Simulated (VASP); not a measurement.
Input of a VASP 6.6.1 run:

INCAR

```
  ALGO = Normal
  DIPOL = 0.5 0.5 0.407
  EDIFF = 1E-6
  ENCUT = 400
  GGA = PE
  GGA_COMPAT = F
  IDIPOL = 3
  ISIF = 2
  ISMEAR = 0
  IVDW = 12
  LASPH = T
  LCHARG = F
  LDIPOL = T
  LREAL = F
  LWAVE = F
  NBANDS = 16
  NELM = 120
  NELMDL = -8
  PREC = Accurate
  SIGMA = 0.05
```

The input KPOINTS:

```
k-points
0
Gamma
  9 9 1
```

The input POSCAR:

```
AlAs
1.0
    4.0381638196      0.0000000000      0.0000000000
   -2.0190819098      3.4971524524      0.0000000000
    0.0000000000      0.0000000000     18.4172774201
Al As
2 2
Direct
    0.3333333333      0.6666666667      0.2692384220
    0.8888888889      0.1111111111      0.5694260439
    0.6666666667      0.3333333333      0.2443357885
    0.5555555556      0.4444444444      0.5445234103
```

Potentials or basis: VASP PAW PBE potentials, release 64 (Al, As).

Command:

```sh
$ cat potpaw_PBE.64/Al/POTCAR potpaw_PBE.64/As/POTCAR > POTCAR
$ mpirun -np 1 vasp_std > vasp.out
```

(1) Predict the largest force.

(2) Estimate the band gap on the k mesh.

Results:

(1) 0.043 eV/Å.

(2) 0.98 eV (least direct gap 1.33 eV).

Caveat: the cell differs from its parent crystal (layers slid over each other).

Run time: the PBE+D3(BJ) single point behind this (4 atoms in its input) took 2.1 min of wall time on one MPI rank of Intel Xeon 8481C. The host was shared, so the time is rough.
